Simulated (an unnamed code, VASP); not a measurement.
Si3Cl: VASP beside the unnamed code

```xyz
4
Lattice="4.4671 0.0000 0.0000 0.0000 4.4671 0.0000 0.0000 0.0000 4.4671" Properties=species:S:1:pos:R:3 pbc="T T T"
Si    2.2336    0.0000    0.0000
Si    0.0000    2.2336    0.0000
Si    0.0000    0.0000    2.2336
Cl    0.0000    0.0000    0.0000
```

Alike in both runs: task relaxation of cell and atoms; functional PBE; k mesh 4 × 4 × 4; occupations gaussian, width 0.1 eV; no spin polarisation.

```csv
,VASP,unnamed code
version,VASP 6.6.1,unnamed code
potentials or method,"VASP PAW PBE potentials, release 64 (Si, Cl)","scalar-relativistic, plane waves, PAW"
plane-wave cutoff (eV),500,420
valence electrons in the cell,19,19
```

|  | VASP | unnamed code | unnamed code less VASP |
| --- | --- | --- | --- |
| gap on the k mesh at the Fermi level, each at its own relaxed structure (eV) | none | none | - |
| relaxed volume (Å³/atom) | 29.12 | 28.98 | -0.142 |
| relaxed length of the cell vector where the two differ most in proportion (Å) | 4.884 | 4.876 | -0.0079 |

A gap of «none» marks a metal or a gap that the smearing closes.

Noted on VASP's run: the volume moved by over 15 %.

Time and hardware:

- unnamed code: 3.1 s of wall time on 1 thread of an Intel Xeon 6975P-C (Granite Rapids), started by `dft run input.yaml --threads 1 --pin off --max-ram 2560MiB --backend cpu --events-out ev --progress --plain --runs-dir out`.

Each time is that of a single run on a host shared with other jobs, which can slow it. The unnamed code's time covers its whole relaxation, of 5 steps. The unnamed code was a development build.
